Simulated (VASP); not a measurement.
# Y2F in VASP: notebook

The runs below take Y2F through single point, with PBE.

All numbers are computed with VASP 6.6.1; they aren't measurements. Logs are shortened: lines on timing, memory, paths and dates and some standing lists are left out, and cuts for length are marked.

**1. The cell of the first run**

The structure is trigonal, space group P-3m1 (No. 164). Conventional cell: a = 3.711 Å, b = 3.711 Å, c = 5.618 Å, α = 90.00°, β = 90.00°, γ = 120.00°. Y (site symmetry 3m) has 3 F at 2.59 Å and 12 Y at 3.47 to 3.71 Å within 3.8 Å. F (site symmetry -3m) has 6 Y at 2.59 Å within 3.4 Å.

**2. Single point, PBE**

INCAR reads:

```
SYSTEM = Y2F
PREC     = Accurate       ! precision mode
ENCUT    = 600            ! plane-wave cutoff, eV
EDIFF    = 1E-6           ! SCF threshold, eV
ISMEAR   = 0              ! smearing method
SIGMA    = 0.2            ! smearing width, eV
LREAL    = .False.        ! projectors in reciprocal space
LASPH    = .True.         ! aspherical terms in the spheres
NELM     = 120            ! most SCF steps
ALGO     = Normal         ! electronic algorithm
ISIF     = 2              ! what is computed and relaxed
LWAVE    = .False.        ! write WAVECAR
LCHARG   = .True.         ! write CHGCAR
GGA      = PE             ! functional
LELF     = .True.         ! ELF
LVHAR    = .True.       
NBANDS   = 22             ! bands
GGA_COMPAT= .False.
```

KPOINTS reads:

```
regular mesh
0
Gamma
  6 6 4
  0 0 0
```

POSCAR reads:

```
Y2F
1.0
    3.7107567766      0.0000000000      0.0000000000
   -1.8553783883      3.2136096358      0.0000000000
    0.0000000000      0.0000000000      5.6176990033
Y F
2 1
Direct
    0.3333333333      0.6666666667      0.2575538743
    0.6666666667      0.3333333333      0.7424461257
    0.0000000000      0.0000000000      0.0000000000
```

Potentials or basis: VASP PAW PBE potentials, release 64 (Y_sv, F).

On the command line:

```sh
$ cat potpaw_PBE.64/Y_sv/POTCAR potpaw_PBE.64/F/POTCAR > POTCAR
$ mpirun -np 1 vasp_std > vasp.out
```

OUTCAR:

```text
SYSTEM = Y2F
   PREC = Accurate
   ENCUT = 600
   EDIFF = 1E-6
   ISMEAR = 0
   LREAL = .False.
   LASPH = .True.
   NELM = 120
   ISIF = 2
   GGA = PE

 ion  position               nearest neighbor table
   1  0.333  0.667  0.258-   3 2.59   3 2.59   3 2.59   2 3.47   2 3.47   2 3.47   2 3.60   2 3.60
                             2 3.60
   2  0.667  0.333  0.742-   3 2.59   3 2.59   3 2.59   1 3.47   1 3.47   1 3.47   1 3.60   1 3.60
                             1 3.60
   3  0.000  0.000  0.000-   1 2.59   2 2.59   1 2.59   2 2.59   2 2.59   1 2.59

  LATTYP: Found a hexagonal cell.
 ALAT       =     3.7107567766
 C/A-ratio  =     1.5138957742

  Lattice vectors:

 A1 = (   3.7107567766,   0.0000000000,   0.0000000000)
 A2 = (  -1.8553783883,   3.2136096358,   0.0000000000)
 A3 = (   0.0000000000,   0.0000000000,   5.6176990033)

Analysis of symmetry for initial positions (statically):
=====================================================================
 Subroutine PRICEL returns:
 Original cell was already a primitive cell.

 Routine SETGRP: Setting up the symmetry group for a
 hexagonal supercell.

 Subroutine GETGRP returns: Found 12 space group operations
 (whereof 12 operations were pure point group operations)
 out of a pool of 24 trial point group operations.

The static configuration has the point symmetry D_3d.

Analysis of symmetry for dynamics (positions and initial velocities):
=====================================================================
 Subroutine PRICEL returns:
 Original cell was already a primitive cell.

 Routine SETGRP: Setting up the symmetry group for a
 hexagonal supercell.

 Subroutine GETGRP returns: Found 12 space group operations
 (whereof 12 operations were pure point group operations)
 out of a pool of 24 trial point group operations.

The dynamic configuration has the point symmetry D_3d.

 Subroutine INISYM returns: Found 12 space group operations
 (whereof 12 operations are pure point group operations),
 and found     1 'primitive' translations

----------------------------------------------------------------------------------------

                                     Primitive cell

  volume of cell :      66.9906

  direct lattice vectors                    reciprocal lattice vectors
     3.710756777  0.000000000  0.000000000     0.269486808  0.155588281  0.000000000
    -1.855378388  3.213609636  0.000000000     0.000000000  0.311176563  0.000000000
     0.000000000  0.000000000  5.617699003     0.000000000  0.000000000  0.178008825

  length of vectors
     3.710756777  3.710756777  5.617699003     0.311176563  0.311176563  0.178008825

  position of ions in fractional coordinates (direct lattice)
     0.333333333  0.666666667  0.257553874
     0.666666667  0.333333333  0.742446126
     0.000000000  0.000000000  0.000000000

  ion indices of the primitive-cell ions
   primitive index   ion index
                 1           1
                 2           2
                 3           3

----------------------------------------------------------------------------------------

 KPOINTS: regular mesh

Automatic generation of k-mesh.
 Grid dimensions read from file:
 generate k-points for:    6    6    4

 Generating k-lattice:

  Cartesian coordinates                     Fractional coordinates (reciprocal lattice)
     0.044914468  0.025931380  0.000000000     0.166666667 -0.000000000  0.000000000
     0.000000000  0.051862760  0.000000000     0.000000000  0.166666667  0.000000000
     0.000000000  0.000000000  0.044502206     0.000000000  0.000000000  0.250000000

  Length of vectors
     0.051862760  0.051862760  0.044502206

  Shift w.r.t. Gamma in fractional coordinates (k-lattice)
     0.000000000  0.000000000  0.000000000

 Subroutine IBZKPT returns following result:
 ===========================================

 Found     24 irreducible k-points:

 Following reciprocal coordinates:
            Coordinates               Weight
  0.000000  0.000000  0.000000      1.000000
  0.166667 -0.000000  0.000000      6.000000
  0.333333 -0.000000  0.000000      6.000000
  0.500000  0.000000  0.000000      3.000000
  0.166667  0.166667  0.000000      6.000000
  0.333333  0.166667  0.000000     12.000000
[... 16 lines left out ...]
  0.333333  0.166667  0.500000     12.000000
  0.333333  0.333333  0.500000      2.000000
   k-points           NKPTS =     24   k-points in BZ     NKDIM =     24   number of bands    NBANDS=     22
   number of dos      NEDOS =    301   number of ions     NIONS =      3
   total plane-waves  NPLWV =  43200
   dimension x,y,z NGX =    30 NGY =   30 NGZ =   48
   dimension x,y,z NGXF=    60 NGYF=   60 NGZF=   96
   ions per type =               2   1
   NGX,Y,Z   is equivalent  to a cutoff of  13.44, 13.44, 14.20 a.u.
   NGXF,Y,Z  is equivalent  to a cutoff of  26.88, 26.88, 28.41 a.u.
 SYSTEM =  Y2F
   PREC   = accura    normal or accurate (medium, high low for compatibility)
   ISTART =      0    job   : 0-new  1-cont  2-samecut
   ICHARG =      2    charge: 1-file 2-atom 10-const
   ISPIN  =      1    spin polarized calculation?
   LNONCOLLINEAR =      F non collinear calculations
   LSORBIT =      F    spin-orbit coupling
   LASPH  =      T    aspherical Exc in radial PAW
   ENCUT  =  600.0 eV  44.10 Ry    6.64 a.u.   7.41  7.41 11.22*2*pi/ulx,y,z
   NELM   =    120;   NELMIN=  2; NELMDL= -5     # of ELM steps
   EDIFF  = 0.1E-05   stopping-criterion for ELM
   LREAL  =      F    real-space projection
   EDIFFG = 0.1E-04   stopping-criterion for IOM
   NSW    =      0    number of steps for IOM
   IBRION =     -1    ionic relax: 0-MD 1-quasi-New 2-CG
   NFREE  =      0    steps in history (QN), initial steepest desc. (CG)
   ISIF   =      2    stress and relaxation
   ISYM   =      2    0-nonsym 1-usesym 2-fastsym
   POTIM  = 0.5000    time-step for ionic-motion
   TEBEG  =    0.0;   TEEND  =   0.0 temperature during run
   PSTRESS=    0.0 pullay stress
   NELECT =      29.0000    total number of electrons
   NUPDOWN=      -1.0000    fix difference up-down
   EMIN   =  10.00;   EMAX   =-10.00  energy-range for DOS
   EFERMI =   0.00;   METHOD = LEGACY
   ISMEAR =     0;   SIGMA  =   0.20  broadening in eV -4-tet -1-fermi 0-gaus
   EFERMI_NEDOS =   21; number of points for ismear=-14 and -15
   IALGO  =     38    algorithm
   IMIX   =      4    mixing-type and parameters
     AMIX     =   0.40;   BMIX     =  1.00
     AMIX_MAG =   1.60;   BMIX_MAG =  1.00
  volume/ion in A,a.u.               =      22.33       150.69
  Fermi-wavevector in a.u.,A,eV,Ry     =   1.238424  2.340283 20.867184  1.533695
  Thomas-Fermi vector in A             =   2.372950
   LORBIT       =      0    0 simple, 1 ext, 2 COOP (PROOUT), +10 PAW based schemes
   GGA     = PE    functional components
   LHFCALC =     F    Hartree Fock is set to
   AEXX    =    0.0000 exact exchange contribution
   IVDW    =     0    specifies the selected vdW correction
   LEPSILON=     F    determine dielectric tensor
   LRPA    =     F    only Hartree local field effects (RPA)
 non-spin polarized calculation
 Gauss-broadening in eV      SIGMA  =   0.20
  energy-cutoff  :      600.00
  volume of cell :       66.99
 maximum number of plane-waves:      2266
 NGX is ok and might be reduce to    30
   NGX = 15   NGY = 15   NGZ = 23

 number of electron      29.0000011 magnetization

 Free energy of the ion-electron system (eV)
  ---------------------------------------------------
  ext. energy  EPLUGINS =         0.00000000
  ---------------------------------------------------
  free energy    TOTEN  =       -19.35225936 eV

  energy without entropy =      -19.30287927  energy(sigma->0) =      -19.32756931

 E-fermi :   4.0005     XC(G=0):  -9.9606

 val. band max:        3.9683142114   @ k =   0.1667   0.1667   0.5000
 cond. band min:       4.0294797827   @ k =   0.1667   0.1667   0.2500
 fundamental gap:      0.0611655713
 Fermi energy:         4.0004912319

 k-point     1 :       0.0000    0.0000    0.0000
  band No.  band energies     occupation
      1     -38.9727      2.00000
      2     -38.8896      2.00000
      3     -22.2678      2.00000
      4     -19.0339      2.00000
      5     -18.7965      2.00000
      6     -18.7965      2.00000
[... 14 lines left out ...]
     21       6.1662      0.00000
     22       6.8909      0.00000

 k-point     2 :       0.1667   -0.0000    0.0000
  band No.  band energies     occupation
      1     -38.9603      2.00000
      2     -38.8872      2.00000
      3     -22.2642      2.00000
      4     -19.0900      2.00000
      5     -18.8678      2.00000
      6     -18.8307      2.00000
[... 14 lines left out ...]
     21       6.7591      0.00000
     22       6.8809      0.00000

 k-point     3 :       0.3333   -0.0000    0.0000
  band No.  band energies     occupation
      1     -38.9324      2.00000
      2     -38.8852      2.00000
      3     -22.2631      2.00000
      4     -19.1207      2.00000
      5     -18.9799      2.00000
      6     -18.8912      2.00000
[... 14 lines left out ...]
     21       7.9155      0.00000
     22       8.0444      0.00000

 k-point     4 :       0.5000    0.0000    0.0000
  band No.  band energies     occupation
      1     -38.9145      2.00000
      2     -38.8882      2.00000
      3     -22.2659      2.00000
      4     -19.0608      2.00000
      5     -19.0163      2.00000
      6     -18.9511      2.00000
[... 14 lines left out ...]
     21       8.8533      0.00000
     22       9.1006      0.00000

 k-point     5 :       0.1667    0.1667    0.0000
  band No.  band energies     occupation
      1     -38.9400      2.00000
      2     -38.8851      2.00000
      3     -22.2623      2.00000
      4     -19.1191      2.00000
      5     -18.9713      2.00000
      6     -18.8435      2.00000
[... 417 lines left out ...]
 k-point    22 :       0.1667    0.1667    0.5000
  band No.  band energies     occupation
      1     -38.9159      2.00000
      2     -38.9093      2.00000
      3     -22.2630      2.00000
      4     -19.0981      2.00000
      5     -18.9242      2.00000
      6     -18.8551      2.00000
[... 14 lines left out ...]
     21       8.3374      0.00000
     22       8.3557      0.00000

 k-point    23 :       0.3333    0.1667    0.5000
  band No.  band energies     occupation
      1     -38.9032      2.00000
      2     -38.8995      2.00000
      3     -22.2644      2.00000
      4     -19.1759      2.00000
      5     -19.0666      2.00000
      6     -18.9169      2.00000
[... 14 lines left out ...]
     21       8.5793      0.00000
     22       8.8903      0.00000

 k-point    24 :       0.3333    0.3333    0.5000
  band No.  band energies     occupation
      1     -38.8976      2.00000
      2     -38.8976      2.00000
      3     -22.2607      2.00000
      4     -19.1589      2.00000
      5     -19.1589      2.00000
      6     -18.9967      2.00000
[... 14 lines left out ...]
     21       8.2013      0.00000
     22       8.2013      0.00000

------------------------ aborting loop because EDIFF is reached ----------------------------------------

  FORCE on cell =-STRESS in cart. coord.  units (eV):
  Direction    XX          YY          ZZ          XY          YZ          ZX
  --------------------------------------------------------------------------------------
  -------------------------------------------------------------------------------------
  Total        0.0045686      0.0045686      0.0069891      0.0000000     -0.0000000      0.0000000
  in kB        0.1092652      0.1092652      0.1671546      0.0000000     -0.0000000      0.0000000
  external PRESSURE =       0.1285617 kB  Pullay stress =       0.0000000 kB

 VOLUME and BASIS-vectors are now :
 -----------------------------------------------------------------------------
  energy-cutoff  :      600.00
  volume of cell :       66.99
      direct lattice vectors                 reciprocal lattice vectors
     3.710756777  0.000000000  0.000000000     0.269486808  0.155588281  0.000000000
    -1.855378388  3.213609636  0.000000000     0.000000000  0.311176563  0.000000000
     0.000000000  0.000000000  5.617699003     0.000000000  0.000000000  0.178008825

 POSITION                                       TOTAL-FORCE (eV/Angst)
 -----------------------------------------------------------------------------------
     -0.00000      2.14241      1.44686         0.000000     -0.000000      0.011486
      1.85538      1.07120      4.17084        -0.000000      0.000000     -0.011486
      0.00000      0.00000      0.00000        -0.000000      0.000000      0.000000
 -----------------------------------------------------------------------------------
    total drift:                                0.000000      0.000000     -0.000000

  FREE ENERGIE OF THE ION-ELECTRON SYSTEM (eV)
  ---------------------------------------------------
  free  energy   TOTEN  =       -19.3522593612 eV

  energy  without entropy=      -19.3028792663  energy(sigma->0) =      -19.32756931
```

Run time: 56 s. Hardware: 1 thread of Intel Xeon 8481C, shared host; peak memory 0.23 GiB.

Results:

```yaml
Free_energy: -19.3523 eV
Pressure: 0.0 GPa
Largest_force: 0.011 eV/Å
Band_gap_on_the_k_mesh: zero (an odd number of electrons rules out a gap without spin polarisation)
```

Forces in eV/Å, atoms in the order of the input:
```
Y    0.000  0.000  0.011
Y    0.000  0.000 -0.011
F    0.000  0.000  0.000
```

**3. Single point, PBE**

INCAR reads:

```
  ALGO = Normal
  EDIFF = 1E-6
  ENCUT = 600
  GGA = PE
  GGA_COMPAT = False
  ISIF = 2
  ISMEAR = 0
  LASPH = True
  LCHARG = True
  LELF = True
  LREAL = False
  LVHAR = True
  LWAVE = False
  NBANDS = 70
  NELM = 120
  PREC = Accurate
  SIGMA = 0.2
```

KPOINTS reads:

```
k-points
0
Gamma
  6 6 1
```

POSCAR reads:

```
Y2F
1.0
    3.7051238251     -0.0041566757     -0.0012725165
   -1.8563744653      3.1997502902      0.0115439721
   -0.0081573262      0.0804782836     24.4390710372
Y F
8 4
Direct
    0.3312900555      0.6672616687      0.0751216522
    0.3352076388      0.6644173705      0.5752325364
    0.6663333444      0.3339375146      0.4248699553
    0.6672284067      0.3343584849      0.9247656256
    0.6640666343      0.3363622759      0.1931508734
    0.6685032400      0.3336392415      0.6932293982
    0.3310927668      0.6664685209      0.3068402649
    0.3349150385      0.6641814134      0.8067664413
    0.6653177001      0.3339506371      0.0285358561
    0.6675832400      0.3313164181      0.5288238145
    0.3352208243      0.6658752408      0.4714572593
    0.3332411106      0.6682312137      0.9712063227
```

Potentials or basis: VASP PAW PBE potentials, release 64 (Y_sv, F).

On the command line:

```sh
$ cat potpaw_PBE.64/Y_sv/POTCAR potpaw_PBE.64/F/POTCAR > POTCAR
$ mpirun -np 1 vasp_std > vasp.out
```

Run time: 30 min. Hardware: 1 thread of Oxide Virtual Turin-like, shared host; peak memory 0.63 GiB.

The run converged. Its results:

| Property | Result |
| --- | --- |
| Free energy | -78.5655 eV |
| Pressure | -0.1 GPa |
| Largest force | 0.020 eV/Å |
| Band gap on the k mesh | zero (bands 58 and 59 overlap by 1.35 eV) |

Forces on the atoms (eV/Å):
```
Y    0.004 -0.003  0.002
Y   -0.001 -0.002  0.002
Y    0.002  0.001 -0.002
Y   -0.003  0.004 -0.001
Y    0.005 -0.001  0.007
Y    0.002  0.000  0.005
Y    0.001 -0.001 -0.007
Y   -0.004  0.001 -0.005
F    0.000  0.000  0.020
F   -0.003  0.003  0.014
F   -0.002  0.001 -0.019
F    0.001 -0.002 -0.017
```

Stress tensor (GPa, compression positive):
```
-0.13  0.05  0.00
 0.05 -0.02 -0.11
 0.00 -0.11 -0.09
```

Levels at points of the mesh, in eV from the Fermi level:
```tsv
k point	band 56	band 57	band 58	band 59	band 60	band 61
(0.00, 0.00, 0.00)	-1.14	0.91	1.15	1.21	1.34	1.52
(0.50, 0.00, 0.00)	-0.68	-0.47	-0.35	-0.18	0.04	0.06
(0.00, 0.50, 0.00)	-0.70	-0.48	-0.35	-0.19	0.05	0.06
(0.50, 0.50, 0.00)	-0.69	-0.47	-0.35	-0.17	0.04	0.05
```

The gap in the log of VASP goes by the Fermi energy; the results here count the filled bands.